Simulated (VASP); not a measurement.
The system is Ni.

```
Ni
1.0
     0.00000    1.75961    1.75961
     1.75961    0.00000    1.75961
     1.75961    1.75961    0.00000
Ni
1
Direct
  0.00000 0.00000 0.00000
```

Base run:

- Program: VASP 6.6.1
- Functional: PBE
- Potentials or basis: VASP PAW PBE potentials, release 64 (Ni)
- Cutoff: 520 eV
- k mesh: 18 × 18 × 18
- Occupations: fermi-dirac, width 0.08 eV
- Spin: collinear spin, ferromagnetic start
- Starting moments: [1.5] μB

Its results: pressure 0.0 GPa.

Task: After a change of settings the same cell gave: pressure -0.9 GPa. Which change was it?
A. functional from PBE to PBEsol; further incar settings from ALGO = Normal; EDIFF = 1e-06; NBANDS = 15 to ALGO = Normal; EDIFF = 1e-08; NBANDS = 15
B. functional from PBE to PBEsol; further incar settings from ALGO = Normal; EDIFF = 1e-06; NBANDS = 15 to ALGO = Normal; EDIFF = 1e-07; NBANDS = 15
C. functional from PBE to r2SCAN; further incar settings from ALGO = Normal; EDIFF = 1e-06; NBANDS = 15 to ALGO = Normal; EDIFF = 1e-08; NBANDS = 15
D. spin from collinear spin, ferromagnetic start to no spin polarisation; further incar settings from ALGO = Normal; EDIFF = 1e-06; NBANDS = 15 to ALGO = Normal; EDIFF = 1e-06; NBANDS = 11

Result: D.

Run times: 5 timed runs behind this took 23 s to 5.3 min of wall time each (median 88 s), on one MPI rank of Intel Xeon Platinum 8259CL (Skylake/Cascade Lake). Among them: PBE single point (2 runs), 23 to 88 s each; PBEsol single point, 85 s. The times give a sense of scale, and aren't a controlled comparison. The hosts were shared, so the times are rough.
